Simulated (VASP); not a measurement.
# MnO (zincblende type) (F-43m) in VASP: settings compared

MnO (zincblende type) is run at these levels: PBE, LDA; tasks: single point, electric field gradients.

Everything below comes from runs of VASP 6.6.1. Logs are shortened: lines on timing, memory, paths and dates and some standing lists are left out, and cuts for length are marked.

### Step 1. The cell of the first run

Symmetry: F-43m, No. 216, cubic system. The conventional cell has a = 4.800 Å, b = 4.800 Å, c = 4.800 Å, α = 90.00°, β = 90.00°, γ = 90.00°. Within 2.8 Å of Mn (site symmetry -43m) lie 4 O at 2.08 Å. Within 2.8 Å of O (site symmetry -43m) lie 4 Mn at 2.08 Å.

### Step 2. Single point, PBE

POSCAR reads:

```
MnO
1.0
    0.0000000000      2.4001540386      2.4001540386
    2.4001540386      0.0000000000      2.4001540386
    2.4001540386      2.4001540386      0.0000000000
Mn O
1 1
Direct
    0.0000000000      0.0000000000      0.0000000000
    0.2500000000      0.2500000000      0.2500000000
```

INCAR.step1 reads:

```
  ALGO = Normal
  EDIFF = 1E-7
  ENCUT = 520
  GGA = PE
  ISIF = 2
  ISMEAR = -1
  LASPH = T
  LCHARG = T
  LMAXMIX = 4
  LREAL = F
  LWAVE = F
  NBANDS = 16
  NELM = 80
  PREC = Accurate
  SIGMA = 0.05
```

KPOINTS.step1 reads:

```
k-points
0
Gamma
  14 14 14
```

INCAR.step2 reads:

```
  ALGO = Normal
  EDIFF = 1E-7
  ENCUT = 520
  GGA = PE
  ICHARG = 11
  ISIF = 2
  ISMEAR = -5
  LASPH = T
  LCHARG = F
  LMAXMIX = 4
  LORBIT = 11
  LREAL = F
  LWAVE = F
  NEDOS = 1001
  NELM = 80
  PREC = Accurate
  SIGMA = 0.05
```

KPOINTS.step2 reads:

```
k-points
0
Gamma
  21 21 21
```

Potentials or basis: VASP PAW PBE potentials, release 64 (Mn_pv, O).

Started as:

```bash
$ cat potpaw_PBE.64/Mn_pv/POTCAR potpaw_PBE.64/O/POTCAR > POTCAR
$ cp INCAR.step1 INCAR
$ cp KPOINTS.step1 KPOINTS
$ mpirun -np 1 vasp_std > vasp.out
$ cp INCAR.step2 INCAR
$ cp KPOINTS.step2 KPOINTS
$ mpirun -np 1 vasp_std > vasp.out
```

OUTCAR:

```text
EDIFF = 1E-7
   ENCUT = 520
   GGA = PE
   ICHARG = 11
   ISIF = 2
   ISMEAR = -5
   LASPH = T
   LORBIT = 11
   LREAL = F
   NELM = 80
   PREC = Accurate

 ion  position               nearest neighbor table
   1  0.000  0.000  0.000-   2 2.08   2 2.08   2 2.08   2 2.08
   2  0.250  0.250  0.250-   1 2.08   1 2.08   1 2.08   1 2.08

  LATTYP: Found a face centered cubic cell.
 ALAT       =     4.8003080772

  Lattice vectors:

 A1 = (   0.0000000000,   2.4001540386,   2.4001540386)
 A2 = (   2.4001540386,   0.0000000000,   2.4001540386)
 A3 = (   2.4001540386,   2.4001540386,   0.0000000000)

Analysis of symmetry for initial positions (statically):
=====================================================================
 Subroutine PRICEL returns:
 Original cell was already a primitive cell.

 Routine SETGRP: Setting up the symmetry group for a
 face centered cubic supercell.

 Subroutine GETGRP returns: Found 24 space group operations
 (whereof 24 operations were pure point group operations)
 out of a pool of 48 trial point group operations.

The static configuration has the point symmetry T_d .

Analysis of symmetry for dynamics (positions and initial velocities):
=====================================================================
 Subroutine PRICEL returns:
 Original cell was already a primitive cell.

 Routine SETGRP: Setting up the symmetry group for a
 face centered cubic supercell.

 Subroutine GETGRP returns: Found 24 space group operations
 (whereof 24 operations were pure point group operations)
 out of a pool of 48 trial point group operations.

The dynamic configuration has the point symmetry T_d .

 Subroutine INISYM returns: Found 24 space group operations
 (whereof 24 operations are pure point group operations),
 and found     1 'primitive' translations

----------------------------------------------------------------------------------------

                                     Primitive cell

  volume of cell :      27.6533

  direct lattice vectors                    reciprocal lattice vectors
     0.000000000  2.400154039  2.400154039    -0.208319963  0.208319963  0.208319963
     2.400154039  0.000000000  2.400154039     0.208319963 -0.208319963  0.208319963
     2.400154039  2.400154039  0.000000000     0.208319963  0.208319963 -0.208319963

  length of vectors
     3.394330393  3.394330393  3.394330393     0.360820760  0.360820760  0.360820760

  position of ions in fractional coordinates (direct lattice)
     0.000000000  0.000000000  0.000000000
     0.250000000  0.250000000  0.250000000

  ion indices of the primitive-cell ions
   primitive index   ion index
                 1           1
                 2           2

----------------------------------------------------------------------------------------

 KPOINTS: k-points

Automatic generation of k-mesh.
 Grid dimensions read from file:
 generate k-points for:   21   21   21

 Generating k-lattice:

  Cartesian coordinates                     Fractional coordinates (reciprocal lattice)
    -0.009919998  0.009919998  0.009919998     0.047619048  0.000000000  0.000000000
     0.009919998 -0.009919998  0.009919998     0.000000000  0.047619048  0.000000000
     0.009919998  0.009919998 -0.009919998     0.000000000  0.000000000  0.047619048

  Length of vectors
     0.017181941  0.017181941  0.017181941

  Shift w.r.t. Gamma in fractional coordinates (k-lattice)
     0.000000000  0.000000000  0.000000000

 TETIRR: Found   1276 inequivalent tetrahedra from    55566

 Subroutine IBZKPT returns following result:
 ===========================================

 Found    286 irreducible k-points:

 Following reciprocal coordinates:
            Coordinates               Weight
  0.000000  0.000000  0.000000      1.000000
  0.047619  0.000000  0.000000      8.000000
  0.095238  0.000000  0.000000      8.000000
  0.142857  0.000000  0.000000      8.000000
  0.190476  0.000000  0.000000      8.000000
  0.238095  0.000000  0.000000      8.000000
[... 16 lines left out ...]
 -0.428571  0.047619  0.000000     24.000000
 -0.380952  0.047619  0.000000     24.000000
 [... further k-points ...]
   k-points           NKPTS =    286   k-points in BZ     NKDIM =    286   number of bands    NBANDS=     13
   number of dos      NEDOS =   1001   number of ions     NIONS =      2
   total plane-waves  NPLWV =  21952
   dimension x,y,z NGX =    28 NGY =   28 NGZ =   28
   dimension x,y,z NGXF=    56 NGYF=   56 NGZF=   56
   ions per type =               1   1
   NGX,Y,Z   is equivalent  to a cutoff of  13.71, 13.71, 13.71 a.u.
   NGXF,Y,Z  is equivalent  to a cutoff of  27.43, 27.43, 27.43 a.u.
 SYSTEM =  unknown system
   PREC   = accura    normal or accurate (medium, high low for compatibility)
   ISTART =      0    job   : 0-new  1-cont  2-samecut
   ICHARG =     11    charge: 1-file 2-atom 10-const
   ISPIN  =      1    spin polarized calculation?
   LNONCOLLINEAR =      F non collinear calculations
   LSORBIT =      F    spin-orbit coupling
   LASPH  =      T    aspherical Exc in radial PAW
   ENCUT  =  520.0 eV  38.22 Ry    6.18 a.u.   6.31  6.31  6.31*2*pi/ulx,y,z
   NELM   =     80;   NELMIN=  2; NELMDL=  0     # of ELM steps
   EDIFF  = 0.1E-06   stopping-criterion for ELM
   LREAL  =      F    real-space projection
   EDIFFG = 0.1E-05   stopping-criterion for IOM
   NSW    =      0    number of steps for IOM
   IBRION =     -1    ionic relax: 0-MD 1-quasi-New 2-CG
   NFREE  =      0    steps in history (QN), initial steepest desc. (CG)
   ISIF   =      2    stress and relaxation
   ISYM   =      2    0-nonsym 1-usesym 2-fastsym
   POTIM  = 0.5000    time-step for ionic-motion
   TEBEG  =    0.0;   TEEND  =   0.0 temperature during run
   PSTRESS=    0.0 pullay stress
   NELECT =      19.0000    total number of electrons
   NUPDOWN=      -1.0000    fix difference up-down
   EMIN   =  10.00;   EMAX   =-10.00  energy-range for DOS
   EFERMI =   0.00;   METHOD = LEGACY
   ISMEAR =    -5;   SIGMA  =   0.05  broadening in eV -4-tet -1-fermi 0-gaus
   EFERMI_NEDOS =   21; number of points for ismear=-14 and -15
   IALGO  =     38    algorithm
   IMIX   =      4    mixing-type and parameters
     AMIX     =   0.40;   BMIX     =  1.00
     AMIX_MAG =   1.60;   BMIX_MAG =  1.00
  volume/ion in A,a.u.               =      13.83        93.31
  Fermi-wavevector in a.u.,A,eV,Ry     =   1.444587  2.729873 28.393052  2.086830
  Thomas-Fermi vector in A             =   2.562865
   LORBIT       =     11    0 simple, 1 ext, 2 COOP (PROOUT), +10 PAW based schemes
   GGA     = PE    functional components
   LHFCALC =     F    Hartree Fock is set to
   AEXX    =    0.0000 exact exchange contribution
   IVDW    =     0    specifies the selected vdW correction
   LEPSILON=     F    determine dielectric tensor
   LRPA    =     F    only Hartree local field effects (RPA)
 non-spin polarized calculation
 Fermi weights with tetrahedron method with Bloechl corrections
  energy-cutoff  :      520.00
  volume of cell :       27.65
 maximum number of plane-waves:       758
 NGX is ok and might be reduce to    28

 number of electron      19.0000005 magnetization

 Free energy of the ion-electron system (eV)
  ---------------------------------------------------
  ext. energy  EPLUGINS =         0.00000000
  ---------------------------------------------------
  free energy    TOTEN  =       -14.65581039 eV

  energy without entropy =      -14.65581039  energy(sigma->0) =      -14.65581039

 E-fermi :   4.5676     XC(G=0): -10.5636

 val. band max:        4.5688820161   @ k =  -0.4286   0.4762   0.0952
 cond. band min:       4.5683472218   @ k =  -0.2857   0.1905   0.0000
 fundamental gap:     -0.0005347943
 Fermi energy:         4.5675968992

 k-point     1 :       0.0000    0.0000    0.0000
  band No.  band energies     occupation
      1     -43.4058      2.00000
      2     -43.4058      2.00000
      3     -43.4058      2.00000
      4     -14.9714      2.00000
      5      -0.6543      2.00000
      6      -0.6543      2.00000
      7      -0.6543      2.00000
      8       4.2105      2.00000
      9       4.2106      2.00000
     10       4.2785      2.00000
     11       6.2089      0.00000
     12       6.2089      0.00000
     13       6.2089      0.00000

 k-point     2 :       0.0476    0.0000    0.0000
  band No.  band energies     occupation
      1     -43.4065      2.00000
      2     -43.4059      2.00000
      3     -43.4059      2.00000
      4     -14.9630      2.00000
      5      -0.6957      2.00000
      6      -0.6487      2.00000
      7      -0.6487      2.00000
      8       4.2052      2.00000
      9       4.2053      2.00000
     10       4.3679      2.21512
     11       6.1791      0.00000
     12       6.2020      0.00000
     13       6.2020      0.00000

 k-point     3 :       0.0952    0.0000    0.0000
  band No.  band energies     occupation
      1     -43.4084      2.00000
      2     -43.4062      2.00000
      3     -43.4062      2.00000
      4     -14.9379      2.00000
      5      -0.8075      2.00000
      6      -0.6324      2.00000
      7      -0.6324      2.00000
      8       4.1915      2.00000
      9       4.1915      2.00000
     10       4.6155      0.25846
     11       6.0994      0.00000
     12       6.1805      0.00000
     13       6.1805      0.00000

 k-point     4 :       0.1429    0.0000    0.0000
  band No.  band energies     occupation
      1     -43.4115      2.00000
      2     -43.4067      2.00000
      3     -43.4067      2.00000
      4     -14.8986      2.00000
      5      -0.9611      2.00000
      6      -0.6073      2.00000
      7      -0.6073      2.00000
      8       4.1752      2.00000
      9       4.1753      2.00000
     10       4.9509      0.00000
     11       6.0156      0.00000
     12       6.1421      0.00000
     13       6.1421      0.00000

 k-point     5 :       0.1905    0.0000    0.0000
  band No.  band energies     occupation
      1     -43.4155      2.00000
      2     -43.4072      2.00000
      3     -43.4072      2.00000
      4     -14.8483      2.00000
      5      -1.1265      2.00000
      6      -0.5765      2.00000
      7      -0.5765      2.00000
      8       4.1642      2.00000
      9       4.1642      2.00000
     10       5.1863      0.00000
     11       6.0846      0.00000
     12       6.0846      0.00000
     13       6.0909      0.00000
[... 257 lines left out ...]
 k-point    22 :      -0.4762    0.0476    0.0000
  band No.  band energies     occupation
      1     -43.4361      2.00000
      2     -43.4109      2.00000
      3     -43.4105      2.00000
      4     -14.5780      2.00000
      5      -1.6210      2.00000
      6      -0.4555      2.00000
      7      -0.4317      2.00000
      8       4.2298      2.00000
      9       4.3515      2.00000
     10       4.3660      2.00000
     11       5.5175      0.00000
     12       5.5484      0.00000
     13       9.6728      0.00000

 k-point    23 :      -0.4286    0.0476    0.0000
  band No.  band energies     occupation
      1     -43.4352      2.00000
      2     -43.4109      2.00000
      3     -43.4103      2.00000
      4     -14.5895      2.00000
      5      -1.6095      2.00000
      6      -0.4607      2.00000
      7      -0.4364      2.00000
      8       4.2844      2.00000
      9       4.3045      2.00000
     10       4.3709      2.00000
     11       5.5288      0.00000
     12       5.6078      0.00000
     13       9.2656      0.00000

 k-point    24 :      -0.3810    0.0476    0.0000
  band No.  band energies     occupation
      1     -43.4331      2.00000
      2     -43.4106      2.00000
      3     -43.4098      2.00000
      4     -14.6172      2.00000
      5      -1.5791      2.00000
      6      -0.4723      2.00000
      7      -0.4488      2.00000
      8       4.2418      2.00000
      9       4.3290      2.00000
     10       4.4327      2.07753
     11       5.5895      0.00000
     12       5.7029      0.00000
     13       8.6584      0.00000

 [... further k-points ...]

------------------------ aborting loop because EDIFF is reached ----------------------------------------

  FORCE on cell =-STRESS in cart. coord.  units (eV):
  Direction    XX          YY          ZZ          XY          YZ          ZX
  --------------------------------------------------------------------------------------
  -------------------------------------------------------------------------------------
  Total       -5.2950680     -5.2950680     -5.2950680      0.0000000     -0.0000000      0.0000000
  in kB     -306.7854662   -306.7854662   -306.7854662      0.0000000     -0.0000000      0.0000000
  external PRESSURE =    -306.7854662 kB  Pullay stress =       0.0000000 kB

 VOLUME and BASIS-vectors are now :
 -----------------------------------------------------------------------------
  energy-cutoff  :      520.00
  volume of cell :       27.65
      direct lattice vectors                 reciprocal lattice vectors
     0.000000000  2.400154039  2.400154039    -0.208319963  0.208319963  0.208319963
     2.400154039  0.000000000  2.400154039     0.208319963 -0.208319963  0.208319963
     2.400154039  2.400154039  0.000000000     0.208319963  0.208319963 -0.208319963

 POSITION                                       TOTAL-FORCE (eV/Angst)
 -----------------------------------------------------------------------------------
      0.00000      0.00000      0.00000        -0.000000     -0.000000     -0.000000
      1.20008      1.20008      1.20008         0.000000      0.000000      0.000000
 -----------------------------------------------------------------------------------
    total drift:                                0.000000      0.000000     -0.000000

  FREE ENERGIE OF THE ION-ELECTRON SYSTEM (eV)
  ---------------------------------------------------
  free  energy   TOTEN  =       -14.6558103857 eV

  energy  without entropy=      -14.6558103857  energy(sigma->0) =      -14.65581039

 total charge

# of ion       s       p       d       tot
------------------------------------------
    1        0.199   6.169   5.078  11.446
    2        1.553   3.333   0.000   4.886
--------------------------------------------------
tot          1.752   9.502   5.078  16.333
```

It took 94 s on 1 thread of Intel Xeon Platinum 8375C at 2.90GHz (Ice Lake), shared host; peak memory 0.23 GiB.

What came out:

- Valence electrons inside the program's atomic spheres: Mn 11.45; O 4.89

Levels at points of the mesh, in eV from the Fermi level:
```csv
k point,band 6,band 7,band 8,band 9,band 10,band 11,band 12,band 13
"(0.00, 0.00, 0.00)",-5.22,-5.22,-0.36,-0.36,-0.29,1.64,1.64,1.64
```

Caveat: an odd number of electrons without spin polarisation forces a metal; a magnetic or distorted state may lie lower; the run has no spin polarisation; semilocal functionals often make such compounds metallic where correlation or magnetic order opens a gap, which also shifts bond lengths.

### Step 3. Electric field gradients, LDA, collinear spin, ferromagnetic start

INCAR reads:

```
SYSTEM = MnO
PREC = Accurate ; ENCUT = 520
EDIFF = 1E-8 ; ISMEAR = -1
SIGMA = 0.05 ; LREAL = .FALSE.
LASPH = .TRUE. ; NELM = 150
ALGO = Normal ; ISIF = 2
LWAVE = .FALSE. ; LCHARG = .FALSE.
ISPIN = 2 ; MAGMOM = 4 0
LORBIT = 11 ; LMAXMIX = 4
GGA = CA ; LEFG = .TRUE.
NBANDS = 20
```

KPOINTS reads:

```
Automatic mesh
0
G
  14 14 14
  0 0 0
```

POSCAR is that of step 2.

Potentials or basis: VASP PAW LDA potentials, release 64 (Mn_pv, O).

Started as:

```bash
$ cat potpaw_LDA.64/Mn_pv/POTCAR potpaw_LDA.64/O/POTCAR > POTCAR
$ mpirun -np 1 vasp_std > vasp.out
```

OUTCAR:

```text
SYSTEM = MnO
   PREC = Accurate
   ENCUT = 520
   EDIFF = 1E-8
   ISMEAR = -1
   LREAL = .FALSE.
   LASPH = .TRUE.
   NELM = 150
   ISIF = 2
   ISPIN = 2
   LORBIT = 11
   GGA = CA

 ion  position               nearest neighbor table
   1  0.000  0.000  0.000-   2 2.08   2 2.08   2 2.08   2 2.08
   2  0.250  0.250  0.250-   1 2.08   1 2.08   1 2.08   1 2.08

  LATTYP: Found a face centered cubic cell.
 ALAT       =     4.8003080772

  Lattice vectors:

 A1 = (   0.0000000000,   2.4001540386,   2.4001540386)
 A2 = (   2.4001540386,   0.0000000000,   2.4001540386)
 A3 = (   2.4001540386,   2.4001540386,   0.0000000000)

Analysis of symmetry for initial positions (statically):
=====================================================================
 Subroutine PRICEL returns:
 Original cell was already a primitive cell.

 Routine SETGRP: Setting up the symmetry group for a
 face centered cubic supercell.

 Subroutine GETGRP returns: Found 24 space group operations
 (whereof 24 operations were pure point group operations)
[... 1321 lines left out ...]
    total drift:                                0.000000      0.000000      0.000000

  FREE ENERGIE OF THE ION-ELECTRON SYSTEM (eV)
  ---------------------------------------------------
  free  energy   TOTEN  =       -17.3939118238 eV

  energy  without entropy=      -17.3834567390  energy(sigma->0) =      -17.38868428

 Electric field gradients (V/A^2)
---------------------------------------------------------------------
 ion       V_xx      V_yy      V_zz      V_xy      V_xz      V_yz
---------------------------------------------------------------------
   1       0.000     0.000    -0.000    -0.003    -0.003    -0.003
   2       0.000    -0.000     0.000    -0.001    -0.001    -0.001
---------------------------------------------------------------------

 Electric field gradients after diagonalization (V/A^2)
 (convention: |V_zz| > |V_xx| > |V_yy|)
----------------------------------------------------------------------
 ion       V_xx      V_yy      V_zz     asymmetry (V_yy - V_xx)/ V_zz
----------------------------------------------------------------------
   1       0.003     0.003    -0.006       0.000
   2       0.001     0.001    -0.002       0.000
----------------------------------------------------------------------

           NMR quadrupolar parameters

 Cq : quadrupolar parameter    Cq=e*Q*V_zz/h
 eta: asymmetry parameters     (V_yy - V_xx)/ V_zz
 Q  : nuclear electric quadrupole moment in mb (millibarn)
----------------------------------------------------------------------
 ion       Cq(MHz)       eta       Q (mb)
----------------------------------------------------------------------
   1      -0.000       0.000       1.000
   2      -0.000       0.000       1.000
----------------------------------------------------------------------

 total charge

# of ion       s       p       d       tot
------------------------------------------
    1        0.235   6.212   4.946  11.393
    2        1.544   3.402   0.000   4.946
--------------------------------------------------
tot          1.778   9.614   4.946  16.339

 magnetization (x)

# of ion       s       p       d       tot
------------------------------------------
    1        0.030   0.049   4.189   4.268
    2        0.018   0.170   0.000   0.188
--------------------------------------------------
tot          0.048   0.219   4.189   4.456
```

Run time: 2.5 min. Hardware: 1 thread of Intel Xeon Platinum 8375C at 2.90GHz (Ice Lake), shared host; peak memory 0.21 GiB.

What came out:

```yaml
Free_energy: -17.3939 eV
Pressure: -11.7 GPa
Net_moment: 4.82 μB per cell
Site_moments: Mn +4.27; O +0.19 μB
Largest_electric_field_gradient_by_atom: under 0.05 V/Å² on every atom
Valence_electrons_inside_the_program's_atomic_spheres: Mn 11.39; O 4.95
```

Caveat: the cell stands under tension; a cell with one magnetic atom can't hold antiferromagnetic order, which such compounds often take; semilocal functionals often make such compounds metallic where correlation or magnetic order opens a gap, which also shifts bond lengths. With open d or f shells a metallic result of LDA can be an artefact of self-interaction; +U or a hybrid may open a gap.
